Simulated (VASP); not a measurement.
**TiCo4: single point with PBE**

The system is TiCo4.

```
Ti Co
1.0
     7.35145    0.00000    0.00000
     0.00000    7.35145    0.00000
     0.00000    0.00000    3.67572
Ti Co
3 12
Direct
  0.00464 0.25584 0.51115
  0.00330 0.49871 0.99212
  0.49410 0.25604 0.48769
  0.24956 0.99901 0.49606
  0.25051 0.24424 0.00855
  0.99589 0.75396 0.50102
  0.24739 0.50383 0.49602
  0.25671 0.74798 0.98809
  0.49972 0.99493 0.00103
  0.75358 0.00672 0.50851
  0.75107 0.24359 0.01292
  0.50139 0.50451 0.01322
  0.50235 0.74579 0.50246
  0.74848 0.49330 0.49228
  0.75567 0.75302 0.99962
```

| Quantity | Value |
| --- | --- |
| Program | VASP 6.6.1 |
| Task | single point |
| Functional | PBE |
| Potentials or basis | VASP PAW PBE potentials, release 64 (Ti_sv, Co) |
| Cutoff | 600 eV |
| k mesh | 1 × 1 × 1 |
| Occupations | fermi-dirac, width 0.1 eV |
| Spin | collinear spin, ferromagnetic start |
| Starting moments | [2.0, 2.0, 2.0, 3.0, 3.0, 3.0, 3.0, 3.0, 3.0, 3.0, 3.0, 3.0, 3.0, 3.0, 3.0] μB |

| Property | Result |
| --- | --- |
| Pressure | -15.2 GPa |
| Largest force | 1.986 eV/Å |
| Net moment | 16.16 μB per cell |
| Site moments | Ti -0.45, -0.41, -0.37; Co +1.69, +1.08, +1.64, +0.92, +1.85, +1.54, +1.19, +1.55, +1.87, +1.04, +1.86 (each value once) μB |
| Valence electrons inside the program's atomic spheres | Ti 10.34, 10.41, 10.31; Co 8.07, 8.23, 8.04, 8.27, 8.12, 8.20, 8.13, 8.05, 8.24 (each value once) |

Forces on the atoms (eV/Å):
```
Ti  -0.101 -1.930 -0.456
Ti  -0.238  1.662  0.520
Ti   0.140 -0.242  0.395
Co  -0.073 -0.806  0.022
Co   0.117 -0.147 -0.111
Co   0.030  0.214 -0.075
Co  -0.426  0.769 -0.019
Co   0.407  0.280  0.136
Co   0.015  0.098  0.018
Co   0.035 -0.657 -0.050
Co  -0.040 -0.204 -0.184
Co  -0.022 -0.245 -0.234
Co   0.064  0.196 -0.119
Co   0.612  0.835  0.116
Co  -0.520  0.178  0.042
```

Stress tensor (GPa, compression positive):
```
 -7.03  -0.16  -0.03
 -0.16  -2.60   0.50
 -0.03   0.50 -36.10
```

Levels at points of the mesh, in eV from the Fermi level:
Spin up:
```
           k point  band 76  band 77  band 78  band 79  band 80  band 81  band 82  band 83  band 84  band 85
(0.00, 0.00, 0.00)    -0.89    -0.57    -0.56    -0.47    -0.46     0.22     0.46     0.70     1.03     1.40
```
Spin down:
| k point | band 59 | band 60 | band 61 | band 62 | band 63 | band 64 | band 65 | band 66 | band 67 | band 68 |
| --- | --- | --- | --- | --- | --- | --- | --- | --- | --- | --- |
| (0.00, 0.00, 0.00) | -0.32 | -0.28 | -0.23 | -0.13 | -0.07 | 0.00 | 0.04 | 0.06 | 0.15 | 0.20 |

Run time: 4.3 min on 1 thread of Intel Xeon 8481C, with other jobs on the host, peak memory 0.4 GiB.

Caveat: the k points lie up to 1.71 Å⁻¹ apart, too coarse for converged energies, forces and pressures; forces of over 1 eV/Å act on the atoms, so gaps and moduli don't describe the material at rest.
